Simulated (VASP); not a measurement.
NaTlO: single point with LDA

Crystal: NaTlO.

```
Na Tl O
1.0
     3.48439    0.00000    0.00000
    -1.74219    3.01757    0.00000
     0.00000    0.00000   11.39459
Na Tl O
2 2 2
Cartesian
  1.7422 1.0059 10.1855
  0.0000 2.0117 4.4882
  0.0000 2.0117 1.3186
  1.7422 1.0059 7.0159
  0.0000 0.0000 11.2852
  0.0000 0.0000 5.5879
```

```json
{"Program": "VASP 6.6.1", "Task": "single point", "Functional": "LDA", "Potentials or basis": "VASP PAW LDA potentials, release 64 (Na_pv, Tl_d, O)", "Cutoff": "520 eV", "k mesh": "6 × 6 × 2", "Occupations": "gaussian, width 0.01 eV", "Spin": "no spin polarisation", "Dipole correction": "no", "Further INCAR settings": "ALGO = Normal; EDIFF = 1e-06; NBANDS = 35"}
```

| Item | Value |
| --- | --- |
| Pressure | -2.8 GPa |
| Largest force | 0.276 eV/Å |
| Band gap on the k mesh | 0.91 eV (least direct gap 1.53 eV) |

Forces on the atoms (eV/Å):
```
Na   0.000  0.000  0.124
Na   0.000  0.000  0.124
Tl   0.000  0.000 -0.276
Tl   0.000  0.000 -0.276
O    0.000  0.000  0.152
O    0.000  0.000  0.152
```

Stress tensor (GPa, compression positive):
```
-2.93  0.00  0.00
 0.00 -2.93  0.00
 0.00  0.00 -2.47
```

Levels at points of the mesh, in eV from the valence-band top:
```
           k point  band 22  band 23  band 24  band 25  band 26  band 27  band 28  band 29  band 30  band 31
(0.00, 0.00, 0.00)    -0.75    -0.75    -0.75    -0.75    -0.62     0.91     2.89     4.95     7.54    10.33
(0.50, 0.00, 0.00)    -2.07    -1.18    -1.17    -0.62    -0.16     1.83     2.55     5.04     5.41     5.73
(0.00, 0.00, 0.50)    -1.22    -0.75    -0.75    -0.75    -0.75     1.85     1.85     6.21     6.21    10.37
(0.50, 0.00, 0.50)    -2.16    -1.18    -1.18    -0.40    -0.40     2.16     2.16     5.27     5.27     6.36
```

It took 52 s on 1 thread of Intel Xeon 8481C, on a shared host, peak memory 0.23 GiB.

Caveat: spin-orbit coupling is left out, which moves the levels of the heavy elements. A k mesh can miss the band edges.
